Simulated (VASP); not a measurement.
Crystal: Se.

```
Se
1.0
     4.36620    0.00000    0.00000
    -2.18310    3.78124    0.00000
     0.00000    0.00000    4.95360
Se
3
Direct
  0.77460 0.77460 0.00000
  0.00000 0.22540 0.66667
  0.22540 0.00000 0.33333
```

Base run:

```yaml
Program: VASP 6.6.1
Functional: PBE
Potentials_or_basis: VASP PAW PBE potentials, release 64 (Se)
Cutoff: 520 eV
k_mesh: 7 × 7 × 6
Occupations: gaussian, width 0.013 eV
Spin: no spin polarisation
```

Its results: band gap on the k mesh 1.21 eV (least direct gap 1.47 eV); pressure 2.9 GPa; largest force 0.433 eV/Å.

**Question.** The run is repeated on the same cell with these changes: functional from PBE to r2SCAN; occupations from gaussian, width 0.013 eV to fermi-dirac, width 0.05 eV. What comes out?

**Answer.** Band gap on the k mesh 1.45 eV (least direct gap 1.70 eV); pressure 1.3 GPa; largest force 0.056 eV/Å.

Caveats: the PAW data sets were made with another functional, which shifts forces and pressure a little (at least some runs).

A k mesh can miss the band edges.

Wall times with 3 atoms in the input: PBE single point, 17 s; r2SCAN single point, 66 s. They ran on one MPI rank of Intel Xeon 6975P-C (Granite Rapids). Launch command: `mpirun -np 1 vasp_std > vasp.out`. The times give a sense of scale, and aren't a controlled comparison. The hosts were shared with other jobs.
